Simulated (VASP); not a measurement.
# BeSn6O16 (a cell with a defect) in VASP: single point with PBE

Aim: the single point of BeSn6O16 (a cell with a defect) with PBE.

Program: VASP 6.6.1. These are calculated values, not measurements. Logs are shortened: lines on timing, memory, paths and dates and some standing lists are left out, and cuts for length are marked.

### Step 1. The cell of the first run

The cell holds a defect, 23 atoms: a = 6.827 Å, b = 6.827 Å, c = 6.476 Å, α = 90.00°, β = 90.00°, γ = 90.00°.

### Step 2. Single point, PBE

The input, INCAR:

```
SYSTEM = BeSn6O16
ALGO = Normal
EDIFF = 1E-6
ENCUT = 520
GGA = PE
GGA_COMPAT = .FALSE.
ISIF = 2
ISMEAR = -1
LASPH = .TRUE.
LCHARG = .FALSE.
LREAL = .FALSE.
LWAVE = .FALSE.
NBANDS = 108
NELECT = 186.0
NELM = 120
PREC = Accurate
SIGMA = 0.01
```

The input, KPOINTS:

```
k-points
0
G
  1 1 1
  0 0 0
```

The input, POSCAR:

```
BeSn6O16
1.0
    4.8274600300      4.8274600300      0.0000000000
   -4.8274600300      4.8274600300      0.0000000000
    0.0000000000      0.0000000000      6.4759066800
Sn Be O
6 1 16
Direct
   -0.0108536946      0.5001899258      0.2569884734
    0.4973477176      0.0167954054      0.2548056618
    0.0003897344     -0.0253787080     -0.0003435145
   -0.0087112214      0.5001506609      0.7424680421
    0.5029209360      0.0161729855      0.7430227651
    0.0012896595      0.0284848701      0.4996381474
    0.5995322875      0.3667196374     -0.0005055056
    0.0000708303      0.8131077198      0.2675228661
    0.5224655972      0.2943846647      0.2029309567
   -0.0057188813      0.1895629095      0.2268906883
    0.5029169954      0.7407186765      0.3867256422
    0.3054515024     -0.0396944949     -0.0027842647
    0.7823211974      0.5002935267      0.0001598612
    0.1588294282      0.5450963130     -0.0002208031
    0.6935632454     -0.0575580130      0.0010598685
   -0.0053001667      0.8132668168      0.7320639776
    0.5230772198      0.2943618241      0.7956060677
   -0.0032748483      0.1895798235      0.7723101045
    0.4610551479      0.7429344302      0.6092870364
    0.2954737517      0.0675039629      0.4973301963
    0.8000293181      0.4927708449      0.5014829267
    0.1790362020      0.4613644952      0.4984033630
    0.7066823784      0.0478558522      0.5005268181
```

Potentials or basis: VASP PAW PBE potentials, release 64 (Sn_d, Be, O).

Run with:

```
$ cat potpaw_PBE.64/Sn_d/POTCAR potpaw_PBE.64/Be/POTCAR potpaw_PBE.64/O/POTCAR > POTCAR
$ mpirun -np 1 vasp_gam > vasp.out
```

OUTCAR:

```text
SYSTEM = BeSn6O16
   EDIFF = 1E-6
   ENCUT = 520
   GGA = PE
   ISIF = 2
   ISMEAR = -1
   LASPH = .TRUE.
   LREAL = .FALSE.
   NELECT = 186.0
   NELM = 120
   PREC = Accurate

 ion  position               nearest neighbor table
   1  0.989  0.500  0.257-  21 2.04  22 2.05  14 2.05  10 2.13   8 2.14  13 2.18   4 3.14   4 3.33
                             6 3.58   3 3.64
   2  0.497  0.017  0.255-   9 1.93  11 2.07  20 2.12  23 2.15  12 2.16  15 2.18   7 2.99   5 3.16
                             5 3.31   6 3.74
   3  0.000  0.975  1.000-  16 2.05   8 2.06  10 2.08  18 2.08  12 2.09  15 2.11   6 3.26   6 3.26
                             4 3.64   1 3.64
   4  0.991  0.500  0.742-  21 2.04  14 2.04  22 2.05  18 2.13  16 2.14  13 2.20   1 3.14   1 3.33
                             6 3.58   3 3.64
   5  0.503  0.016  0.743-  17 1.93  19 2.08  23 2.11  20 2.16  12 2.16  15 2.18   7 2.99   2 3.16
                             2 3.31   6 3.75
   6  0.001  0.028  0.500-  23 2.02  20 2.03  18 2.08  10 2.08   8 2.10  16 2.10   3 3.26   3 3.26
                             4 3.58   1 3.58   2 3.74   5 3.75
   7  0.600  0.367  0.999-   9 1.50  17 1.50  13 1.55   5 2.99   2 2.99
   8  0.000  0.813  0.268-   3 2.06   6 2.10   1 2.14
   9  0.522  0.294  0.203-   7 1.50   2 1.93
  10  0.994  0.190  0.227-   3 2.08   6 2.08   1 2.13
  11  0.503  0.741  0.387-  19 1.47   2 2.07
  12  0.305  0.960  0.997-   3 2.09   2 2.16   5 2.16
  13  0.782  0.500  0.000-   7 1.55   1 2.18   4 2.20
  14  0.159  0.545  1.000-   4 2.04   1 2.05
  15  0.694  0.942  0.001-   3 2.11   5 2.18   2 2.18
  16  0.995  0.813  0.732-   3 2.05   6 2.10   4 2.14
  17  0.523  0.294  0.796-   7 1.50   5 1.93
  18  0.997  0.190  0.772-   3 2.08   6 2.08   4 2.13
  19  0.461  0.743  0.609-  11 1.47   5 2.08
  20  0.295  0.068  0.497-   6 2.03   2 2.12   5 2.16
  21  0.800  0.493  0.501-   4 2.04   1 2.04
  22  0.179  0.461  0.498-   1 2.05   4 2.05
  23  0.707  0.048  0.501-   6 2.02   5 2.11   2 2.15

  LATTYP: Found a simple tetragonal cell.
 ALAT       =     6.8270594462
 C/A-ratio  =     0.9485645659

  Lattice vectors:

 A1 = (   4.8274600300,   4.8274600300,   0.0000000000)
 A2 = (  -4.8274600300,   4.8274600300,   0.0000000000)
 A3 = (   0.0000000000,   0.0000000000,   6.4759066800)

Analysis of symmetry for initial positions (statically):
=====================================================================
 Subroutine PRICEL returns:
 Original cell was already a primitive cell.

 Routine SETGRP: Setting up the symmetry group for a
 simple tetragonal supercell.

 Subroutine GETGRP returns: Found  1 space group operations
 (whereof  1 operations were pure point group operations)
 out of a pool of 16 trial point group operations.

The static configuration has the point symmetry C_1 .

Analysis of symmetry for dynamics (positions and initial velocities):
=====================================================================
 Subroutine PRICEL returns:
 Original cell was already a primitive cell.

 Routine SETGRP: Setting up the symmetry group for a
 simple tetragonal supercell.

 Subroutine GETGRP returns: Found  1 space group operations
 (whereof  1 operations were pure point group operations)
 out of a pool of 16 trial point group operations.

The dynamic configuration has the point symmetry C_1 .

 Subroutine INISYM returns: Found  1 space group operations
 (whereof  1 operations are pure point group operations),
 and found     1 'primitive' translations

----------------------------------------------------------------------------------------

                                     Primitive cell

  volume of cell :     301.8339

  direct lattice vectors                    reciprocal lattice vectors
     4.827460030  4.827460030  0.000000000     0.103574136  0.103574136  0.000000000
    -4.827460030  4.827460030  0.000000000    -0.103574136  0.103574136  0.000000000
     0.000000000  0.000000000  6.475906680     0.000000000  0.000000000  0.154418532

  length of vectors
     6.827059446  6.827059446  6.475906680     0.146475947  0.146475947  0.154418532

  position of ions in fractional coordinates (direct lattice)
     0.989146305  0.500189926  0.256988473
     0.497347718  0.016795405  0.254805662
     0.000389734  0.974621292  0.999656485
     0.991288779  0.500150661  0.742468042
     0.502920936  0.016172985  0.743022765
     0.001289660  0.028484870  0.499638147
[... 15 lines left out ...]
     0.179036202  0.461364495  0.498403363
     0.706682378  0.047855852  0.500526818

  ion indices of the primitive-cell ions
   primitive index   ion index
                 1           1
                 2           2
                 3           3
                 4           4
                 5           5
                 6           6
[... 15 lines left out ...]
                22          22
                23          23

----------------------------------------------------------------------------------------

 KPOINTS: k-points

Automatic generation of k-mesh.
 Grid dimensions read from file:
 generate k-points for:    1    1    1

 Generating k-lattice:

  Cartesian coordinates                     Fractional coordinates (reciprocal lattice)
     0.103574136  0.103574136  0.000000000     1.000000000  0.000000000  0.000000000
    -0.103574136  0.103574136  0.000000000     0.000000000  1.000000000  0.000000000
     0.000000000  0.000000000  0.154418532     0.000000000  0.000000000  1.000000000

  Length of vectors
     0.146475947  0.146475947  0.154418532

  Shift w.r.t. Gamma in fractional coordinates (k-lattice)
     0.000000000  0.000000000  0.000000000

 Subroutine IBZKPT returns following result:
 ===========================================

 Found      1 irreducible k-points:

 Following reciprocal coordinates:
            Coordinates               Weight
  0.000000  0.000000  0.000000      1.000000
   k-points           NKPTS =      1   k-points in BZ     NKDIM =      1   number of bands    NBANDS=    108
   number of dos      NEDOS =    301   number of ions     NIONS =     23
   total plane-waves  NPLWV = 139968
   dimension x,y,z NGX =    54 NGY =   54 NGZ =   48
   dimension x,y,z NGXF=   108 NGYF=  108 NGZF=   96
   ions per type =               6   1  16
   NGX,Y,Z   is equivalent  to a cutoff of  13.15, 13.15, 12.32 a.u.
   NGXF,Y,Z  is equivalent  to a cutoff of  26.30, 26.30, 24.64 a.u.
 SYSTEM =  BeSn6O16
   PREC   = accura    normal or accurate (medium, high low for compatibility)
   ISTART =      0    job   : 0-new  1-cont  2-samecut
   ICHARG =      2    charge: 1-file 2-atom 10-const
   ISPIN  =      1    spin polarized calculation?
   LNONCOLLINEAR =      F non collinear calculations
   LSORBIT =      F    spin-orbit coupling
   LASPH  =      T    aspherical Exc in radial PAW
   ENCUT  =  520.0 eV  38.22 Ry    6.18 a.u.  12.69 12.69 12.04*2*pi/ulx,y,z
   NELM   =    120;   NELMIN=  2; NELMDL= -5     # of ELM steps
   EDIFF  = 0.1E-05   stopping-criterion for ELM
   LREAL  =      F    real-space projection
   EDIFFG = 0.1E-04   stopping-criterion for IOM
   NSW    =      0    number of steps for IOM
   IBRION =     -1    ionic relax: 0-MD 1-quasi-New 2-CG
   NFREE  =      0    steps in history (QN), initial steepest desc. (CG)
   ISIF   =      2    stress and relaxation
   ISYM   =      2    0-nonsym 1-usesym 2-fastsym
   POTIM  = 0.5000    time-step for ionic-motion
   TEBEG  =    0.0;   TEEND  =   0.0 temperature during run
   PSTRESS=    0.0 pullay stress
   NELECT =     186.0000    total number of electrons
   NUPDOWN=      -1.0000    fix difference up-down
   EMIN   =  10.00;   EMAX   =-10.00  energy-range for DOS
   EFERMI =   0.00;   METHOD = LEGACY
   ISMEAR =    -1;   SIGMA  =   0.01  broadening in eV -4-tet -1-fermi 0-gaus
   EFERMI_NEDOS =   21; number of points for ismear=-14 and -15
   IALGO  =     38    algorithm
   IMIX   =      4    mixing-type and parameters
     AMIX     =   0.40;   BMIX     =  1.00
     AMIX_MAG =   1.60;   BMIX_MAG =  1.00
  volume/ion in A,a.u.               =      13.12        88.56
  Fermi-wavevector in a.u.,A,eV,Ry     =   1.393124  2.632623 26.406119  1.940795
  Thomas-Fermi vector in A             =   2.516801
   LORBIT       =      0    0 simple, 1 ext, 2 COOP (PROOUT), +10 PAW based schemes
   GGA     = PE    functional components
   LHFCALC =     F    Hartree Fock is set to
   AEXX    =    0.0000 exact exchange contribution
   IVDW    =     0    specifies the selected vdW correction
   LEPSILON=     F    determine dielectric tensor
   LRPA    =     F    only Hartree local field effects (RPA)
 non-spin polarized calculation
  energy-cutoff  :      520.00
  volume of cell :      301.83
 maximum number of plane-waves:      4061
 NGX is ok and might be reduce to    50
   NGX = 25   NGY = 25   NGZ = 25

 number of electron     186.0000015 magnetization

 Free energy of the ion-electron system (eV)
  ---------------------------------------------------
  ext. energy  EPLUGINS =         0.00000000
  ---------------------------------------------------
  free energy    TOTEN  =      -114.94645393 eV

  energy without entropy =     -114.94645393  energy(sigma->0) =     -114.94645393

 E-fermi :   4.8581     XC(G=0): -10.3627

 val. band max:        4.5715086810   @ k =   0.0000   0.0000   0.0000
 cond. band min:       5.3567521618   @ k =   0.0000   0.0000   0.0000
 fundamental gap:      0.7852434808
 Fermi energy:         4.8580509126

 k-point     1 :       0.0000    0.0000    0.0000
  band No.  band energies     occupation
      1     -17.9250      2.00000
      2     -17.9145      2.00000
      3     -17.5954      2.00000
      4     -17.5478      2.00000
      5     -17.4501      2.00000
      6     -17.3447      2.00000
[... 97 lines left out ...]
    104      11.8714      0.00000
    105      12.0116      0.00000
 [bands above 105 left out]

------------------------ aborting loop because EDIFF is reached ----------------------------------------

  FORCE on cell =-STRESS in cart. coord.  units (eV):
  Direction    XX          YY          ZZ          XY          YZ          ZX
  --------------------------------------------------------------------------------------
  -------------------------------------------------------------------------------------
  Total       53.2610332     50.6504558     38.2794007     -2.3541349      0.4030216      0.4939378
  in kB      282.7171920    268.8598733    203.1925410    -12.4960854      2.1392963      2.6218928
  external PRESSURE =     251.5898688 kB  Pullay stress =       0.0000000 kB

 VOLUME and BASIS-vectors are now :
 -----------------------------------------------------------------------------
  energy-cutoff  :      520.00
  volume of cell :      301.83
      direct lattice vectors                 reciprocal lattice vectors
     4.827460030  4.827460030  0.000000000     0.103574136  0.103574136  0.000000000
    -4.827460030  4.827460030  0.000000000    -0.103574136  0.103574136  0.000000000
     0.000000000  0.000000000  6.475906680     0.000000000  0.000000000  0.154418532

 POSITION                                       TOTAL-FORCE (eV/Angst)
 -----------------------------------------------------------------------------------
      2.36042      7.18971      1.66423        -0.009294     -0.004195     -0.042684
      2.31985      2.48201      1.65010         0.007776     -0.011941     -0.002363
     -4.70306      4.70683      6.47368         0.007338     -0.007443      0.000706
      2.37095      7.19986      4.80815        -0.001659      0.002147      0.040641
      2.34976      2.50591      4.81175         0.003536     -0.023094     -0.001021
     -0.13128      0.14374      3.23561        -0.001258      0.020046     -0.000875
[... 15 lines left out ...]
     -1.36293      3.09151      3.22761         0.076848      0.050772     -0.000371
      3.18046      3.64250      3.24136         0.005299     -0.012587     -0.009234
 -----------------------------------------------------------------------------------
    total drift:                               -0.001386      0.000254     -0.000118

  FREE ENERGIE OF THE ION-ELECTRON SYSTEM (eV)
  ---------------------------------------------------
  free  energy   TOTEN  =      -114.9464539268 eV

  energy  without entropy=     -114.9464539268  energy(sigma->0) =     -114.94645393
```

Wall time 71 s (1 thread of Intel Xeon (Emerald Rapids), shared host); peak memory 0.33 GiB.

Results:

```yaml
Free_energy: -114.9465 eV
Largest_force: 0.196 eV/Å
```

Forces in eV/Å, atoms in the order of the input:
```
Sn  -0.009 -0.004 -0.043
Sn   0.008 -0.012 -0.002
Sn   0.007 -0.007  0.001
Sn  -0.002  0.002  0.041
Sn   0.004 -0.023 -0.001
Sn  -0.001  0.020 -0.001
Be  -0.039 -0.017 -0.006
O    0.022 -0.019 -0.002
O   -0.046  0.074 -0.034
O   -0.019  0.014 -0.015
O    0.070 -0.005 -0.179
O    0.011 -0.017 -0.003
O   -0.019 -0.006  0.002
O    0.027  0.060  0.003
O    0.023 -0.016  0.001
O    0.021 -0.019  0.000
O   -0.053  0.070  0.040
O   -0.017  0.016  0.016
O   -0.003 -0.069  0.183
O    0.004 -0.009  0.010
O   -0.068 -0.071 -0.001
O    0.077  0.051  0.000
O    0.005 -0.013 -0.009
```

Caveat: the k points lie up to 0.97 Å⁻¹ apart, too coarse for converged energies, forces and pressures; the cell carries a net charge on a neutralising background, which shifts energy and pressure; the cell is charged against a uniform background, so pressure and absolute levels hang on convention; spin-orbit coupling is left out, which moves the levels of the heavy elements.
